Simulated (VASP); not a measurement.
Set up this calculation in VASP 6.6.1, as the native input.

```yaml
Task: relaxation of the atoms
Functional: PBE
Potentials_or_basis: VASP PAW PBE potentials, release 64 (Si, N)
Cutoff: 520 eV
k_mesh: 4 × 4 × 5
Occupations: fermi-dirac, width 0.02 eV
Spin: no spin polarisation
Dipole_correction: no
Further_INCAR_settings: LREAL = Auto; ALGO = Normal; EDIFF = 1e-07; IBRION = 2; EDIFFG = -0.02; NSW = 80
```

The structure of Si3N4 lies in POSCAR:

```
Si3N4
1.0
    7.7853000000      0.0000000000      0.0000000000
   -3.8926500000      6.7422675761      0.0000000000
    0.0000000000      0.0000000000      5.6431000000
Si N
12 16
Direct
    0.0806000000      0.5005000000      0.6775000000
    0.4995000000      0.5801000000      0.6775000000
    0.4199000000      0.9194000000      0.6775000000
    0.5005000000      0.0806000000      0.1775000000
    0.5801000000      0.4995000000      0.1775000000
    0.9194000000      0.4199000000      0.1775000000
    0.2386000000      0.1547000000      0.4642000000
    0.8453000000      0.0839000000      0.4642000000
    0.9161000000      0.7614000000      0.4642000000
    0.1547000000      0.2386000000      0.9642000000
    0.0839000000      0.8453000000      0.9642000000
    0.7614000000      0.9161000000      0.9642000000
    0.0000000000      0.0000000000      0.5000000000
    0.0000000000      0.0000000000      0.0000000000
    0.3333333333      0.6666666667      0.6331000000
    0.6666666667      0.3333333333      0.1331000000
    0.6531000000      0.6110000000      0.4570000000
    0.3890000000      0.0421000000      0.4570000000
    0.9579000000      0.3469000000      0.4570000000
    0.6110000000      0.6531000000      0.9570000000
    0.0421000000      0.3890000000      0.9570000000
    0.3469000000      0.9579000000      0.9570000000
    0.3184000000      0.3088000000      0.7275000000
    0.6912000000      0.0096000000      0.7275000000
    0.9904000000      0.6816000000      0.7275000000
    0.3088000000      0.3184000000      0.2275000000
    0.0096000000      0.6912000000      0.2275000000
    0.6816000000      0.9904000000      0.2275000000
```

These files were run (other wordings do the same):

INCAR

```
SYSTEM = Si3N4
PREC     = Accurate       ! precision mode
ENCUT    = 520            ! plane-wave cutoff, eV
EDIFF    = 1E-7           ! SCF threshold, eV
ISMEAR   = -1             ! smearing method
SIGMA    = 0.02           ! smearing width, eV
LREAL    = Auto         
LASPH    = .True.         ! aspherical terms in the spheres
NELM     = 100            ! most SCF steps
ALGO     = Normal         ! electronic algorithm
ISIF     = 2              ! what is computed and relaxed
LWAVE    = .False.        ! write WAVECAR
LCHARG   = .False.        ! write CHGCAR
GGA      = PE             ! functional
IBRION   = 2              ! ionic algorithm
NSW      = 80             ! ionic steps
EDIFFG   = -0.02          ! ionic threshold
LUSENCCL = .False.
```

KPOINTS

```
regular mesh
0
Gamma
  4 4 5
  0 0 0
```

Potentials or basis: VASP PAW PBE potentials, release 64 (Si, N).

Run with:

```sh
$ cat potpaw_PBE.64/Si/POTCAR potpaw_PBE.64/N/POTCAR > POTCAR
$ mpirun -np 1 vasp_std > vasp.out
```

It gave:

```json
{"Energy gained by relaxing": "128.0 meV/atom", "Ionic steps": "20", "Pressure after relaxing": "2.0 GPa", "Largest force after relaxing": "0.016 eV/Å", "Band gap on the k mesh": "4.67 eV (least direct gap 4.73 eV)"}
```

It took 36 min on 1 × NVIDIA H100 80GB with 1 thread of AMD EPYC 7R13 Processor (Zen 3) (shared host), peak memory 1.5 GiB.
